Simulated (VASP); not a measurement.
# InAs in VASP: single point with LDA

Aim: the single point of InAs with LDA.

Everything below comes from runs of VASP 6.6.1. Logs are shortened: lines on timing, memory, paths and dates and some standing lists are left out, and cuts for length are marked.

**1. The cell of the first run**

The cell holds a slab with vacuum, 4 atoms: a = 4.268 Å, b = 4.268 Å, c = 19.356 Å, α = 90.00°, β = 90.00°, γ = 60.00°.

**2. Single point, LDA**

The input, INCAR:

```
PREC = Accurate
ENCUT = 400
EDIFF = 1E-6
ISMEAR = 1
SIGMA = 0.1
LREAL = False
LASPH = True
NELM = 120
ALGO = Normal
ISIF = 2
LWAVE = False
LCHARG = False
LDIPOL = True
IDIPOL = 3
DIPOL = 0.5 0.5 0.500
NBANDS = 26
GGA_COMPAT = False
NELMDL = -8
```

The input, KPOINTS:

```
regular mesh
0
Gamma
  4 4 1
```

The input, POSCAR:

```
InAs
1.0
    4.2680965312      0.0000000000      0.0000000000
    2.1340482656      3.6962800219      0.0000000000
    0.0000000000      0.0000000000     19.3561077810
In As
2 2
Direct
    0.0000000000      0.0000000000      0.3874745938
    0.3333333333      0.3333333333      0.5675152437
    0.3333333333      0.3333333333      0.4324847563
    0.6666666667      0.6666666667      0.6125254062
```

Potentials or basis: VASP PAW LDA potentials, release 64 (In_d, As).

Launch:

```bash
cat potpaw_LDA.64/In_d/POTCAR potpaw_LDA.64/As/POTCAR > POTCAR
mpirun -np 1 vasp_std > vasp.out
```

OUTCAR:

```text
PREC = Accurate
   ENCUT = 400
   EDIFF = 1E-6
   ISMEAR = 1
   LREAL = False
   LASPH = True
   NELM = 120
   ISIF = 2
   NELMDL = -8

 ion  position               nearest neighbor table
   1  0.000  0.000  0.387-   3 2.61   3 2.61   3 2.61
   2  0.333  0.333  0.568-   3 2.61   4 2.61   4 2.61   4 2.61
   3  0.333  0.333  0.432-   2 2.61   1 2.61   1 2.61   1 2.61
   4  0.667  0.667  0.613-   2 2.61   2 2.61   2 2.61

  LATTYP: Found a hexagonal cell.
 ALAT       =     4.2680965313
 C/A-ratio  =     4.5350679487

  Lattice vectors:

 A1 = (  -2.1340482656,  -3.6962800219,   0.0000000000)
 A2 = (   4.2680965312,   0.0000000000,   0.0000000000)
 A3 = (   0.0000000000,   0.0000000000,  19.3561077810)

Analysis of symmetry for initial positions (statically):
=====================================================================
 Subroutine PRICEL returns:
 Original cell was already a primitive cell.

 Routine SETGRP: Setting up the symmetry group for a
 hexagonal supercell.

 Subroutine GETGRP returns: Found  6 space group operations
 (whereof  6 operations were pure point group operations)
 out of a pool of 24 trial point group operations.

The static configuration has the point symmetry C_3v.

Analysis of symmetry for dynamics (positions and initial velocities):
=====================================================================
 Subroutine PRICEL returns:
 Original cell was already a primitive cell.

 Routine SETGRP: Setting up the symmetry group for a
 hexagonal supercell.

 Subroutine GETGRP returns: Found  6 space group operations
 (whereof  6 operations were pure point group operations)
 out of a pool of 24 trial point group operations.

The dynamic configuration has the point symmetry C_3v.

 Subroutine INISYM returns: Found  6 space group operations
 (whereof  6 operations are pure point group operations),
 and found     1 'primitive' translations

----------------------------------------------------------------------------------------

                                     Primitive cell

  volume of cell :     305.3635

  direct lattice vectors                    reciprocal lattice vectors
     4.268096531  0.000000000  0.000000000     0.234296482 -0.135271137  0.000000000
     2.134048266  3.696280022  0.000000000     0.000000000  0.270542273  0.000000000
     0.000000000  0.000000000 19.356107781     0.000000000  0.000000000  0.051663279

  length of vectors
     4.268096531  4.268096531 19.356107781     0.270542273  0.270542273  0.051663279

  position of ions in fractional coordinates (direct lattice)
     0.000000000  0.000000000  0.387474594
     0.333333333  0.333333333  0.567515244
     0.333333333  0.333333333  0.432484756
     0.666666667  0.666666667  0.612525406

  ion indices of the primitive-cell ions
   primitive index   ion index
                 1           1
                 2           2
                 3           3
                 4           4

----------------------------------------------------------------------------------------

 KPOINTS: regular mesh

Automatic generation of k-mesh.
 Grid dimensions read from file:
 generate k-points for:    4    4    1

 Generating k-lattice:

  Cartesian coordinates                     Fractional coordinates (reciprocal lattice)
     0.058574120 -0.033817784  0.000000000     0.250000000 -0.000000000  0.000000000
     0.000000000  0.067635568  0.000000000     0.000000000  0.250000000  0.000000000
     0.000000000  0.000000000  0.051663279     0.000000000  0.000000000  1.000000000

  Length of vectors
     0.067635568  0.067635568  0.051663279

  Shift w.r.t. Gamma in fractional coordinates (k-lattice)
     0.000000000  0.000000000  0.000000000

 Subroutine IBZKPT returns following result:
 ===========================================

 Found      4 irreducible k-points:

 Following reciprocal coordinates:
            Coordinates               Weight
  0.000000  0.000000  0.000000      1.000000
  0.250000  0.000000  0.000000      6.000000
  0.500000  0.000000  0.000000      3.000000
  0.500000  0.250000  0.000000      6.000000
   k-points           NKPTS =      4   k-points in BZ     NKDIM =      4   number of bands    NBANDS=     26
   number of dos      NEDOS =    301   number of ions     NIONS =      4
   total plane-waves  NPLWV =  98784
   dimension x,y,z NGX =    28 NGY =   28 NGZ =  126
   dimension x,y,z NGXF=    56 NGYF=   56 NGZF=  252
   ions per type =               2   2
   NGX,Y,Z   is equivalent  to a cutoff of  10.91, 10.91, 10.82 a.u.
   NGXF,Y,Z  is equivalent  to a cutoff of  21.81, 21.81, 21.64 a.u.
 SYSTEM =  unknown system
   PREC   = accura    normal or accurate (medium, high low for compatibility)
   ISTART =      0    job   : 0-new  1-cont  2-samecut
   ICHARG =      2    charge: 1-file 2-atom 10-const
   ISPIN  =      1    spin polarized calculation?
   LNONCOLLINEAR =      F non collinear calculations
   LSORBIT =      F    spin-orbit coupling
   LASPH  =      T    aspherical Exc in radial PAW
   ENCUT  =  400.0 eV  29.40 Ry    5.42 a.u.   6.96  6.96 31.56*2*pi/ulx,y,z
   NELM   =    120;   NELMIN=  2; NELMDL= -8     # of ELM steps
   EDIFF  = 0.1E-05   stopping-criterion for ELM
   LREAL  =      F    real-space projection
   EDIFFG = 0.1E-04   stopping-criterion for IOM
   NSW    =      0    number of steps for IOM
   IBRION =     -1    ionic relax: 0-MD 1-quasi-New 2-CG
   NFREE  =      0    steps in history (QN), initial steepest desc. (CG)
   ISIF   =      2    stress and relaxation
   ISYM   =      2    0-nonsym 1-usesym 2-fastsym
   POTIM  = 0.5000    time-step for ionic-motion
   TEBEG  =    0.0;   TEEND  =   0.0 temperature during run
   PSTRESS=    0.0 pullay stress
   NELECT =      36.0000    total number of electrons
   NUPDOWN=      -1.0000    fix difference up-down
   EMIN   =  10.00;   EMAX   =-10.00  energy-range for DOS
   EFERMI =   0.00;   METHOD = LEGACY
   ISMEAR =     1;   SIGMA  =   0.10  broadening in eV -4-tet -1-fermi 0-gaus
   EFERMI_NEDOS =   21; number of points for ismear=-14 and -15
   IALGO  =     38    algorithm
   IMIX   =      4    mixing-type and parameters
     AMIX     =   0.40;   BMIX     =  1.00
     AMIX_MAG =   1.60;   BMIX_MAG =  1.00
  volume/ion in A,a.u.               =      76.34       515.17
  Fermi-wavevector in a.u.,A,eV,Ry     =   0.802731  1.516941  8.767279  0.644377
  Thomas-Fermi vector in A             =   1.910464
   LORBIT       =      0    0 simple, 1 ext, 2 COOP (PROOUT), +10 PAW based schemes
   GGA     = CA    functional components
   LHFCALC =     F    Hartree Fock is set to
   AEXX    =    0.0000 exact exchange contribution
   IVDW    =     0    specifies the selected vdW correction
   LEPSILON=     F    determine dielectric tensor
   LRPA    =     F    only Hartree local field effects (RPA)
 non-spin polarized calculation
 Methfessel and Paxton  Order N= 1 SIGMA  =   0.10
  energy-cutoff  :      400.00
  volume of cell :      305.36
 maximum number of plane-waves:      5561
 NGX is ok and might be reduce to    28

 number of electron      36.0000011 magnetization

 dipolmoment           0.000000      0.000000      0.174378 electrons x Angstroem

 Free energy of the ion-electron system (eV)
  ---------------------------------------------------
  ext. energy  EPLUGINS =         0.00000000
  ---------------------------------------------------
  free energy    TOTEN  =       -16.15205131 eV

  energy without entropy =      -16.14766996  energy(sigma->0) =      -16.15059086

 E-fermi :  -1.1348     XC(G=0):  -4.1065

 val. band max:       -1.1682459526   @ k =   0.0000   0.0000   0.0000
 cond. band min:      -1.0743529847   @ k =   0.5000   0.2500   0.0000
 fundamental gap:      0.0938929678
 Fermi energy:        -1.1347810828

 k-point     1 :       0.0000    0.0000    0.0000
  band No.  band energies     occupation
      1     -16.3252      2.00000
      2     -16.2503      2.00000
      3     -16.2503      2.00000
      4     -16.1565      2.00000
      5     -16.1565      2.00000
      6     -15.5449      2.00000
[... 18 lines left out ...]
     25       3.5466      0.00000
     26       3.6792      0.00000

 k-point     2 :       0.2500    0.0000    0.0000
  band No.  band energies     occupation
      1     -16.3553      2.00000
      2     -16.2527      2.00000
      3     -16.2430      2.00000
      4     -16.1635      2.00000
      5     -16.1370      2.00000
      6     -15.5182      2.00000
[... 18 lines left out ...]
     25       3.6019      0.00000
     26       4.2371      0.00000

 k-point     3 :       0.5000    0.0000    0.0000
  band No.  band energies     occupation
      1     -16.3976      2.00000
      2     -16.2415      2.00000
      3     -16.2399      2.00000
      4     -16.1684      2.00000
      5     -16.1129      2.00000
      6     -15.5000      2.00000
[... 18 lines left out ...]
     25       4.4507      0.00000
     26       5.0733      0.00000

 k-point     4 :       0.5000    0.2500    0.0000
  band No.  band energies     occupation
      1     -16.3882      2.00000
      2     -16.2468      2.00000
      3     -16.2387      2.00000
      4     -16.1633      2.00000
      5     -16.1245      2.00000
      6     -15.4892      2.00000
[... 18 lines left out ...]
     25       4.0280      0.00000
     26       4.3492      0.00000

------------------------ aborting loop because EDIFF is reached ----------------------------------------

 vacuum level on the upper side and lower side of the slab       (xc-potential included)         0.845        -1.039

  FORCE on cell =-STRESS in cart. coord.  units (eV):
  Direction    XX          YY          ZZ          XY          YZ          ZX
  --------------------------------------------------------------------------------------
  -------------------------------------------------------------------------------------
  Total       -0.7218127     -0.7218127      0.7548425      0.0000000     -0.0000000     -0.0000000
  in kB       -3.7871978     -3.7871978      3.9604979      0.0000000     -0.0000000     -0.0000000
  external PRESSURE =      -1.2046326 kB  Pullay stress =       0.0000000 kB

 VOLUME and BASIS-vectors are now :
 -----------------------------------------------------------------------------
  energy-cutoff  :      400.00
  volume of cell :      305.36
      direct lattice vectors                 reciprocal lattice vectors
     4.268096531  0.000000000  0.000000000     0.234296482 -0.135271137  0.000000000
     2.134048266  3.696280022  0.000000000     0.000000000  0.270542273  0.000000000
     0.000000000  0.000000000 19.356107781     0.000000000  0.000000000  0.051663279

 POSITION                                       TOTAL-FORCE (eV/Angst)
 -----------------------------------------------------------------------------------
      0.00000      0.00000      7.50000         0.000000      0.000000      0.475409
      2.13405      1.23209     10.98489        -0.000000     -0.000000      0.846017
      2.13405      1.23209      8.37122         0.000000      0.000000     -1.032456
      4.26810      2.46419     11.85611         0.000000      0.000000     -0.288969
 -----------------------------------------------------------------------------------
    total drift:                                0.000001      0.000000     -0.000601

  FREE ENERGIE OF THE ION-ELECTRON SYSTEM (eV)
  ---------------------------------------------------
  free  energy   TOTEN  =       -16.1520513078 eV

  energy  without entropy=      -16.1476699617  energy(sigma->0) =      -16.15059086

 vacuum level on the upper side and lower side of the slab         4.206         2.268
```

Run time: 49 s. Hardware: 1 thread of Intel Xeon (Emerald Rapids), shared host; peak memory 0.24 GiB.

Results:

```
Free energy            : -16.1521 eV
Largest force          : 1.032 eV/Å
Band gap on the k mesh : 0.09 eV (least direct gap 0.33 eV)
```

Forces on the atoms (eV/Å):
```
In   0.000  0.000  0.475
In   0.000  0.000  0.846
As   0.000  0.000 -1.032
As   0.000  0.000 -0.289
```

Caveat: the k points lie up to 0.42 Å⁻¹ apart; semilocal functionals underestimate gaps, and a narrow one can read as zero; spin-orbit coupling is left out, which moves the levels of the heavy elements.
